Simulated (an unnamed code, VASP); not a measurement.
# One calculation of Ag, two programs

Contents of INCAR:

```
SYSTEM = Ag
ALGO = Normal ; EDIFF = 1E-8
ENCUT = 400 ; GGA = PE
GGA_COMPAT = .FALSE. ; ISIF = 2
ISMEAR = -1 ; LASPH = .TRUE.
LCHARG = .FALSE. ; LEFG = .TRUE.
LREAL = .FALSE. ; LWAVE = .FALSE.
NBANDS = 12 ; NELM = 120
PREC = Accurate ; SIGMA = 0.03
```

The input KPOINTS:

```
k-points
0
G
  15 15 15
  0 0 0
```

File POSCAR:

```
Ag
1.0
    0.0000000000      2.0431000000      2.0431000000
    2.0431000000      0.0000000000      2.0431000000
    2.0431000000      2.0431000000      0.0000000000
Ag
1
Direct
    0.0000000000      0.0000000000      0.0000000000
```

Input for the unnamed code:

```yaml
crystal:
  lattice:
    - [0.0, 2.0431, 2.0431]
    - [2.0431, 0.0, 2.0431]
    - [2.0431, 2.0431, 0.0]
  atoms:
    - { symbol: Ag, position: [0.0, 0.0, 0.0] }
kpoints:
  mp_grid: { grid: [15, 15, 15] }
  band_path:
    path:
      - [0.0, 0.0, 0.0]
      - [0.5, 0.0, 0.5]
      - [0.625, 0.25, 0.625]
      - [0.375, 0.375, 0.75]
      - [0.0, 0.0, 0.0]
      - [0.5, 0.5, 0.5]
      - [0.5, 0.25, 0.75]
      - [0.5, 0.0, 0.5]
    npoints: 8
scf:
  occupations: { method: fermi_dirac, width: 0.03 }
hamiltonian:
  xc: pbe
  pseudopotentials: { kind: all_electron, datasets: crystal }
output:
  forces: true
  stress: true
  eigenvalues: true
  efg: { contact_densities: true }
```

Alike in both runs: task electric field gradients; functional PBE; k mesh 15 × 15 × 15; occupations fermi-dirac, width 0.03 eV; no spin polarisation.

|  | VASP | unnamed code |
| --- | --- | --- |
| version | VASP 6.6.1 | unnamed code |
| potentials or method | VASP PAW PBE potentials, release 64 (Ag), cutoff 400 eV | all-electron PAW with datasets made for the crystal, scalar-relativistic |

VASP gave:

```
pressure (GPa) : 4.0
```

Question: Which values does the unnamed code return?

Answer: Pressure (GPa): 4.5.

The unnamed code ran all-electron here, and VASP with PAW potentials.
